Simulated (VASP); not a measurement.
# CaSe in VASP: further runs

The runs below take CaSe through single point, with PBE.

All numbers are computed with VASP 6.6.1; they aren't measurements. Logs are shortened: lines on timing, memory, paths and dates and some standing lists are left out, and cuts for length are marked.

### Step 1. The cell of the first run

The typed cell holds 2 atoms: a = 4.473 Å, b = 4.512 Å, c = 4.452 Å, α = 60.56°, β = 60.53°, γ = 60.78°.

### Step 2. Single point, PBE (atoms moved at random and the cell strained at random)

INCAR

```
PREC = Accurate
ENCUT = 520
EDIFF = 1E-6
ISMEAR = 0
SIGMA = 0.02
LREAL = F
LASPH = T
NELM = 100
ALGO = Normal
ISIF = 2
LWAVE = F
LCHARG = F
GGA = PE
NBANDS = 15
```

KPOINTS

```
regular mesh
0
Gamma
  6 6 6
```

POSCAR

```
CaSe
1.0
   -0.0282480000      3.1583640000      3.1676700000
    3.1919250000     -0.0497640000      3.1891860000
    3.1541730000      3.1421280000     -0.0120120000
Ca Se
1 1
Direct
    0.0073530303     -0.0000166667     -0.0027590909
    0.7426469697      0.7500166667      0.7527590909
```

Potentials or basis: VASP PAW PBE potentials, release 64 (Ca_sv, Se).

Launch:

```sh
$ cat potpaw_PBE.64/Ca_sv/POTCAR potpaw_PBE.64/Se/POTCAR > POTCAR
$ mpirun -np 1 vasp_std > vasp.out
```

OUTCAR:

```text
PREC = Accurate
   ENCUT = 520
   EDIFF = 1E-6
   ISMEAR = 0
   LREAL = F
   LASPH = T
   NELM = 100
   ISIF = 2
   GGA = PE

 ion  position               nearest neighbor table
   1  0.007  1.000  0.997-   2 2.71   2 2.76   2 2.77   2 2.79
   2  0.743  0.750  0.753-   1 2.71   1 2.76   1 2.77   1 2.79

  LATTYP: Found a triclinic cell.
 ALAT       =     7.7894388758
 B/A-ratio  =     0.5742744301
 C/A-ratio  =     0.5803703945
 COS(alpha) =     0.0028737973
 COS(beta)  =     0.2858206720
 COS(gamma) =     0.8673885854

  Lattice vectors:

 A1 = (   3.2106690000,  -3.1746000000,  -6.3473520000)
 A2 = (   0.0282480000,  -3.1583640000,  -3.1676700000)
 A3 = (  -0.0377520000,   3.1918920000,  -3.2011980000)

Analysis of symmetry for initial positions (statically):
=====================================================================
 Subroutine PRICEL returns:
 Original cell was already a primitive cell.

 Routine SETGRP: Setting up the symmetry group for a
 triclinic supercell.

 Subroutine GETGRP returns: Found  1 space group operations
 (whereof  1 operations were pure point group operations)
 out of a pool of  2 trial point group operations.

The static configuration has the point symmetry C_1 .

Analysis of symmetry for dynamics (positions and initial velocities):
=====================================================================
 Subroutine PRICEL returns:
 Original cell was already a primitive cell.

 Routine SETGRP: Setting up the symmetry group for a
 triclinic supercell.

 Subroutine GETGRP returns: Found  1 space group operations
 (whereof  1 operations were pure point group operations)
 out of a pool of  2 trial point group operations.

The dynamic configuration has the point symmetry C_1 .

 Subroutine INISYM returns: Found  1 space group operations
 (whereof  1 operations are pure point group operations),
 and found     1 'primitive' translations

----------------------------------------------------------------------------------------

                                     Primitive cell

  volume of cell :      64.4421

  direct lattice vectors                    reciprocal lattice vectors
    -0.028248000  3.158364000  3.167670000    -0.155492124  0.156692473  0.158070694
     3.191925000 -0.049764000  3.189186000     0.155041022 -0.155039113  0.155966231
     3.154173000  3.142128000 -0.012012000     0.158751072  0.158298061 -0.156417334

  length of vectors
     4.473275571  4.512401689  4.452181484     0.271508151  0.269073057  0.273361595

  position of ions in fractional coordinates (direct lattice)
     0.007353030  0.999983333  0.997240909
     0.742646970  0.750016667  0.752759091

  ion indices of the primitive-cell ions
   primitive index   ion index
                 1           1
                 2           2

----------------------------------------------------------------------------------------

 KPOINTS: regular mesh

Automatic generation of k-mesh.
 Grid dimensions read from file:
 generate k-points for:    6    6    6

 Generating k-lattice:

  Cartesian coordinates                     Fractional coordinates (reciprocal lattice)
    -0.025915354  0.026115412  0.026345116     0.166666667  0.000000000  0.000000000
     0.025840170 -0.025839852  0.025994372     0.000000000  0.166666667 -0.000000000
     0.026458512  0.026383010 -0.026069556     0.000000000  0.000000000  0.166666667

  Length of vectors
     0.045251358  0.044845510  0.045560266

  Shift w.r.t. Gamma in fractional coordinates (k-lattice)
     0.000000000  0.000000000  0.000000000

 Subroutine IBZKPT returns following result:
 ===========================================

 Found    112 irreducible k-points:

 Following reciprocal coordinates:
            Coordinates               Weight
  0.000000  0.000000  0.000000      1.000000
  0.166667 -0.000000 -0.000000      2.000000
  0.333333 -0.000000 -0.000000      2.000000
  0.500000  0.000000 -0.000000      1.000000
  0.000000  0.166667  0.000000      2.000000
  0.166667  0.166667 -0.000000      2.000000
[... 16 lines left out ...]
  0.333333 -0.000000  0.166667      2.000000
  0.500000 -0.000000  0.166667      2.000000
 [... further k-points ...]
   k-points           NKPTS =    112   k-points in BZ     NKDIM =    112   number of bands    NBANDS=     15
   number of dos      NEDOS =    301   number of ions     NIONS =      2
   total plane-waves  NPLWV =  46656
   dimension x,y,z NGX =    36 NGY =   36 NGZ =   36
   dimension x,y,z NGXF=    72 NGYF=   72 NGZF=   72
   ions per type =               1   1
   NGX,Y,Z   is equivalent  to a cutoff of  13.38, 13.26, 13.44 a.u.
   NGXF,Y,Z  is equivalent  to a cutoff of  26.76, 26.53, 26.89 a.u.
 SYSTEM =  unknown system
   PREC   = accura    normal or accurate (medium, high low for compatibility)
   ISTART =      0    job   : 0-new  1-cont  2-samecut
   ICHARG =      2    charge: 1-file 2-atom 10-const
   ISPIN  =      1    spin polarized calculation?
   LNONCOLLINEAR =      F non collinear calculations
   LSORBIT =      F    spin-orbit coupling
   LASPH  =      T    aspherical Exc in radial PAW
   ENCUT  =  520.0 eV  38.22 Ry    6.18 a.u.   8.32  8.39  8.28*2*pi/ulx,y,z
   NELM   =    100;   NELMIN=  2; NELMDL= -5     # of ELM steps
   EDIFF  = 0.1E-05   stopping-criterion for ELM
   LREAL  =      F    real-space projection
   EDIFFG = 0.1E-04   stopping-criterion for IOM
   NSW    =      0    number of steps for IOM
   IBRION =     -1    ionic relax: 0-MD 1-quasi-New 2-CG
   NFREE  =      0    steps in history (QN), initial steepest desc. (CG)
   ISIF   =      2    stress and relaxation
   ISYM   =      2    0-nonsym 1-usesym 2-fastsym
   POTIM  = 0.5000    time-step for ionic-motion
   TEBEG  =    0.0;   TEEND  =   0.0 temperature during run
   PSTRESS=    0.0 pullay stress
   NELECT =      16.0000    total number of electrons
   NUPDOWN=      -1.0000    fix difference up-down
   EMIN   =  10.00;   EMAX   =-10.00  energy-range for DOS
   EFERMI =   0.00;   METHOD = LEGACY
   ISMEAR =     0;   SIGMA  =   0.02  broadening in eV -4-tet -1-fermi 0-gaus
   EFERMI_NEDOS =   21; number of points for ismear=-14 and -15
   IALGO  =     38    algorithm
   IMIX   =      4    mixing-type and parameters
     AMIX     =   0.40;   BMIX     =  1.00
     AMIX_MAG =   1.60;   BMIX_MAG =  1.00
  volume/ion in A,a.u.               =      32.22       217.44
  Fermi-wavevector in a.u.,A,eV,Ry     =   1.028944  1.944422 14.404835  1.058725
  Thomas-Fermi vector in A             =   2.162966
   LORBIT       =      0    0 simple, 1 ext, 2 COOP (PROOUT), +10 PAW based schemes
   GGA     = PE    functional components
   LHFCALC =     F    Hartree Fock is set to
   AEXX    =    0.0000 exact exchange contribution
   IVDW    =     0    specifies the selected vdW correction
   LEPSILON=     F    determine dielectric tensor
   LRPA    =     F    only Hartree local field effects (RPA)
 non-spin polarized calculation
 Gauss-broadening in eV      SIGMA  =   0.02
  energy-cutoff  :      520.00
  volume of cell :       64.44
 maximum number of plane-waves:      1759
 NGX is ok and might be reduce to    36
   NGX = 17   NGY = 17   NGZ = 17

 number of electron      16.0000000 magnetization

 Free energy of the ion-electron system (eV)
  ---------------------------------------------------
  ext. energy  EPLUGINS =         0.00000000
  ---------------------------------------------------
  free energy    TOTEN  =        -8.87172371 eV

  energy without entropy =       -8.87172371  energy(sigma->0) =       -8.87172371

 E-fermi :   0.2279     XC(G=0):  -7.9674

 val. band max:        0.1316527327   @ k =  -0.3333   0.3333   0.0000
 cond. band min:       3.5563836695   @ k =   0.0000   0.0000   0.0000
 fundamental gap:      3.4247309369
 Fermi energy:         0.2278811057

 k-point     1 :       0.0000    0.0000    0.0000
  band No.  band energies     occupation
      1     -38.6124      2.00000
      2     -19.6552      2.00000
      3     -19.6544      2.00000
      4     -19.6529      2.00000
      5     -10.3703      2.00000
      6      -0.1183      2.00000
      7      -0.0647      2.00000
      8      -0.0023      2.00000
      9       3.5564      0.00000
     10       5.6450      0.00000
     11       5.6673      0.00000
     12       7.8404      0.00000
     13       7.8997      0.00000
     14       8.1130      0.00000
     15       9.4697      0.00000

 k-point     2 :       0.1667   -0.0000   -0.0000
  band No.  band energies     occupation
      1     -38.6116      2.00000
      2     -19.6737      2.00000
      3     -19.6572      2.00000
      4     -19.6550      2.00000
      5     -10.2839      2.00000
      6      -0.5200      2.00000
      7      -0.0308      2.00000
      8       0.0315      2.00000
      9       4.3463      0.00000
     10       5.4828      0.00000
     11       5.5221      0.00000
     12       7.4862      0.00000
     13       7.8982      0.00000
     14       7.9123      0.00000
     15       8.8951      0.00000

 k-point     3 :       0.3333   -0.0000   -0.0000
  band No.  band energies     occupation
      1     -38.6101      2.00000
      2     -19.7113      2.00000
      3     -19.6617      2.00000
      4     -19.6590      2.00000
      5     -10.1090      2.00000
      6      -1.0615      2.00000
      7       0.0471      2.00000
      8       0.0919      2.00000
      9       5.2976      0.00000
     10       5.4681      0.00000
     11       5.5634      0.00000
     12       6.5485      0.00000
     13       7.2324      0.00000
     14       7.3461      0.00000
     15       8.7826      0.00000
[... 343 lines left out ...]
 k-point    23 :       0.3333   -0.0000    0.1667
  band No.  band energies     occupation
      1     -38.6101      2.00000
      2     -19.7025      2.00000
      3     -19.6651      2.00000
      4     -19.6628      2.00000
      5     -10.1143      2.00000
      6      -0.9498      2.00000
      7      -0.0441      2.00000
      8       0.0309      2.00000
      9       4.6617      0.00000
     10       5.5784      0.00000
     11       5.9341      0.00000
     12       6.7943      0.00000
     13       7.1093      0.00000
     14       7.7417      0.00000
     15       9.1435      0.00000

 k-point    24 :       0.5000   -0.0000    0.1667
  band No.  band energies     occupation
      1     -38.6090      2.00000
      2     -19.7247      2.00000
      3     -19.6717      2.00000
      4     -19.6646      2.00000
      5      -9.9968      2.00000
      6      -1.1076      2.00000
      7      -0.1510      2.00000
      8       0.0826      2.00000
      9       4.6805      0.00000
     10       5.4068      0.00000
     11       5.8838      0.00000
     12       6.7386      0.00000
     13       7.0920      0.00000
     14       7.2671      0.00000
     15       9.7621      0.00000

 [... further k-points ...]
[... 5 lines left out ...]
  --------------------------------------------------------------------------------------
  -------------------------------------------------------------------------------------
  Total        1.7528973      1.7429166      1.7348934     -0.0968715      0.3099089     -0.2927553
  in kB       43.5810447     43.3329006     43.1334263     -2.4084481      7.7050444     -7.2785675
  external PRESSURE =      43.3491239 kB  Pullay stress =       0.0000000 kB

 VOLUME and BASIS-vectors are now :
 -----------------------------------------------------------------------------
  energy-cutoff  :      520.00
  volume of cell :       64.44
      direct lattice vectors                 reciprocal lattice vectors
    -0.028248000  3.158364000  3.167670000    -0.155492124  0.156692473  0.158070694
     3.191925000 -0.049764000  3.189186000     0.155041022 -0.155039113  0.155966231
     3.154173000  3.142128000 -0.012012000     0.158751072  0.158298061 -0.156417334

 POSITION                                       TOTAL-FORCE (eV/Angst)
 -----------------------------------------------------------------------------------
      6.33713      3.10692      3.20045         0.194542     -0.187323     -0.089730
      4.74735      4.67349      4.73536        -0.194542      0.187323      0.089730
 -----------------------------------------------------------------------------------
    total drift:                                0.000104     -0.000131     -0.000040

  FREE ENERGIE OF THE ION-ELECTRON SYSTEM (eV)
  ---------------------------------------------------
  free  energy   TOTEN  =        -8.8717237147 eV

  energy  without entropy=       -8.8717237147  energy(sigma->0) =       -8.87172371
```

It took 43 s on 1 thread of Intel Xeon Platinum 8559C (Emerald Rapids), shared host; peak memory 0.27 GiB.

Results:

```yaml
Free_energy: -8.8717 eV
Pressure: 4.3 GPa
Largest_force: 0.285 eV/Å
Band_gap_on_the_k_mesh: 3.42 eV, indirect (least direct gap 3.48 eV)
```

Forces in eV/Å, atoms in the order of the input:
```
Ca   0.195 -0.187 -0.090
Se  -0.195  0.187  0.090
```

Caveat: the cell differs from its parent crystal (atoms moved at random and the cell strained at random).

### Step 3. Single point, PBE (strained)

INCAR

```
SYSTEM = CaSe
  PREC = Accurate
  ENCUT = 520
  EDIFF = 1E-6
  ISMEAR = 0
  SIGMA = 0.02
  LREAL = .False.
  LASPH = .True.
  NELM = 80
  ALGO = Normal
  ISIF = 2
  LWAVE = .False.
  LCHARG = .False.
  GGA = PE
  NBANDS = 15
```

KPOINTS

```
regular mesh
0
Gamma
  6 6 6
  0 0 0
```

POSCAR

```
CaSe
1.0
    0.0000000000      3.2989770000      3.2989770000
    3.2989770000      0.0000000000      3.2989770000
    3.2989770000      3.2989770000      0.0000000000
Ca Se
1 1
Direct
    0.0000000000      0.0000000000      0.0000000000
    0.7500000000      0.7500000000      0.7500000000
```

Potentials or basis: VASP PAW PBE potentials, release 64 (Ca_sv, Se).

Launch:

```sh
$ cat potpaw_PBE.64/Ca_sv/POTCAR potpaw_PBE.64/Se/POTCAR > POTCAR
$ mpirun -np 1 vasp_std > vasp.out
```

It took 13 s on 1 thread of Intel Xeon Platinum 8375C at 2.90GHz (Ice Lake), shared host; peak memory 0.21 GiB.

Results (log left out):

| Quantity | Value |
| --- | --- |
| Free energy | -8.9699 eV |
| Pressure | 0.0 GPa |
| Band gap on the k mesh | 3.15 eV, indirect (least direct gap 3.24 eV) |

Levels at points of the mesh, in eV from the valence-band top:
```tsv
k point	band 5	band 6	band 7	band 8	band 9	band 10	band 11	band 12
(0.00, 0.00, 0.00)	-10.31	-0.09	-0.09	-0.09	3.15	5.34	5.34	7.30
(0.50, 0.00, 0.00)	-10.06	-1.19	-0.01	-0.01	5.05	5.45	5.45	5.77
(0.50, 0.50, 0.00)	-9.98	-1.22	-0.04	-0.04	3.54	4.94	6.05	6.05
```

Caveat: the cell differs from its parent crystal (strained). A k mesh can miss the band edges.
